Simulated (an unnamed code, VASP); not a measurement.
# One calculation of Be, two programs

Contents of INCAR:

```
PREC = Accurate
ENCUT = 600
EDIFF = 1E-6
ISMEAR = -1
SIGMA = 0.08
LREAL = False
LASPH = True
NELM = 80
ALGO = Normal
ISIF = 3
LWAVE = False
LCHARG = False
GGA = PE
IBRION = 2
NSW = 100
EDIFFG = -0.005
```

File KPOINTS:

```
Automatic mesh
0
Gamma
  20 20 20
```

POSCAR

```
Be
1.0
    0.0000000000      1.7717639764      1.7717639764
    1.7717639764      0.0000000000      1.7717639764
    1.7717639764      1.7717639764      0.0000000000
Be
1
Direct
    0.0000000000      0.0000000000      0.0000000000
```

Input for the unnamed code:

```yaml
crystal:
  lattice:
    - [0.0, 1.7717639764, 1.7717639764]
    - [1.7717639764, 0.0, 1.7717639764]
    - [1.7717639764, 1.7717639764, 0.0]
  atoms:
    - { symbol: Be, position: [0.0, 0.0, 0.0] }
kpoints:
  mp_grid: { grid: [20, 20, 20] }
scf:
  occupations: { method: fermi_dirac, width: 0.08 }
hamiltonian:
  xc: pbe
  pseudopotentials: { kind: paw }
output:
  forces: true
  stress: true
relax:
  f_tol: 0.005
  max_steps: 80
  cell: {}
```

Alike in both runs: task relaxation of cell and atoms; functional PBE; k mesh 20 × 20 × 20; occupations fermi-dirac, width 0.08 eV; no spin polarisation.

|  | VASP | unnamed code |
| --- | --- | --- |
| version | VASP 6.6.1 | unnamed code |
| potentials or method | VASP PAW PBE potentials, release 64 (Be) | PAW with the unnamed code's default frozen-core files, scalar-relativistic |
| plane-wave cutoff (eV) | 600 | 420 |
| valence electrons in the cell | 2 | 2 |

```csv
,VASP,unnamed code,unnamed code less VASP
relaxed volume (Å³/atom),7.88,7.87,-0.004
relaxed cell length with the largest relative difference (Å),2.233,2.233,-0.0004
```

Noted on VASP's run: the volume moved by over 15 %.
